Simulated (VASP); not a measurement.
Crystal: Si2Sn.

```
CELL_PARAMETERS angstrom
3.85000 0.00000 0.00000
-1.92500 3.33420 0.00000
0.00000 0.00000 5.10000
ATOMIC_POSITIONS crystal
Si 0.33333 0.66667 0.42000
Si 0.66667 0.33333 0.58000
Sn 0.00000 0.00000 0.00000
```

| Property | Result |
| --- | --- |
| Program | VASP 6.6.1 |
| Task | relaxation of cell and atoms |
| Functional | PBE |
| Potentials or basis | VASP PAW PBE potentials, release 64 (Si, Sn_d) |
| Cutoff | 500 eV |
| k mesh | 6 × 6 × 4 |
| Occupations | gaussian, width 0.2 eV |
| Spin | no spin polarisation |

At the start: pressure -1.3 GPa; volume 21.82 Å³/atom.

Task: Where does the relaxation end?

Result: Over 6 steps the energy falls by 28.2 meV/atom and the volume is 20.57 Å³/atom (-5.7 %); space group P-3m1 (No. 164, to 0.1 Å) before and after.

The path:
```csv
step,energy change (eV),largest force (eV/Å),pressure (GPa),volume (Å³)
1,0.0000,0.5297,-1.33,65.47
2,-0.0359,0.4686,-0.17,63.76
3,-0.0585,0.3209,2.24,60.98
4,-0.0763,0.1103,1.42,61.15
5,-0.0819,0.0910,0.71,61.31
6,-0.0847,0.0640,0.25,61.72
```

Final structure:
```cif
data_structure
_symmetry_space_group_name_H-M 'P 1'
_symmetry_Int_Tables_number 1
_cell_length_a 3.8270
_cell_length_b 3.8270
_cell_length_c 4.8664
_cell_angle_alpha 90.000
_cell_angle_beta 90.000
_cell_angle_gamma 120.000
_cell_volume 61.72
loop_
_atom_site_label
_atom_site_type_symbol
_atom_site_fract_x
_atom_site_fract_y
_atom_site_fract_z
_atom_site_occupancy
Si1 Si 0.33333 0.66667 0.39860 1
Si2 Si 0.66667 0.33333 0.60140 1
Sn1 Sn 0.00000 0.00000 0.00000 1
```

Caveat: the relaxation stopped at a loose force limit of 0.08 eV/Å, so its end isn't a converged minimum.

The PBE cell relaxation behind this (3 atoms in its input) took 98 s of wall time on one MPI rank of Intel Xeon 8481C. Launch command: `mpirun -np 1 vasp_std > vasp.out`. The host was shared, so the time is rough.
